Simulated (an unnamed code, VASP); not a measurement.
**CaLu2Pd3C3: VASP beside the unnamed code**

```
Ca Lu Pd C
1.0
     4.57848    0.00000    0.00000
    -2.28924    3.96508    0.00000
     0.00000    0.00000    8.65488
Ca Lu Pd C
1 2 3 3
Direct
  0.00000 0.00000 0.00000
  0.00000 0.00000 0.73348
  0.00000 0.00000 0.26652
  0.33333 0.66667 0.00000
  0.66667 0.33333 0.00000
  0.00000 0.00000 0.50000
  0.28951 0.00000 0.50000
  0.00000 0.28951 0.50000
  0.71049 0.71049 0.50000
```

Alike in both runs: task relaxation of cell and atoms; functional PBE; k mesh 4 × 4 × 2; occupations gaussian, width 0.2 eV; no spin polarisation.

|  | VASP | unnamed code |
| --- | --- | --- |
| version | VASP 6.6.1 | unnamed code |
| potentials or method | VASP PAW PBE potentials, release 64 (Ca_sv, Lu, Pd, C), cutoff 600 eV | scalar-relativistic, plane waves, PAW |
| valence electrons in the cell | 102 | 126 |

|  | VASP | unnamed code | unnamed code less VASP |
| --- | --- | --- | --- |
| gap on the k mesh at the Fermi level, each at its own relaxed structure (eV) | none | none | - |
| relaxed volume (Å³/atom) | 22.19 | 22.49 | +0.296 |
| relaxed cell length with the largest relative difference (Å) | 11.223 | 11.306 | +0.0826 |

A gap of «none» marks a metal or a gap that the smearing closes. VASP's potentials hold 102 valence electrons a cell and the unnamed code's 126, so a difference there can come from the potentials and not from the codes.

The k mesh is coarse, so the values compare programs but aren't converged. Neither program's run includes spin-orbit coupling. Noted on VASP's run: the volume moved by over 15 %.

How long it took:

- unnamed code: 5.6 min of wall time on 1 thread of an Intel Xeon at 2.5 GHz (Skylake/Cascade Lake), started by `dft run input.yaml --threads 1 --pin off --max-ram 2560MiB --backend cpu --events-out ev --progress --plain --runs-dir out`.

Each time is that of a single run on a host shared with other jobs, which can slow it. The unnamed code's time covers its whole relaxation, of 14 steps. The unnamed code was a development build.
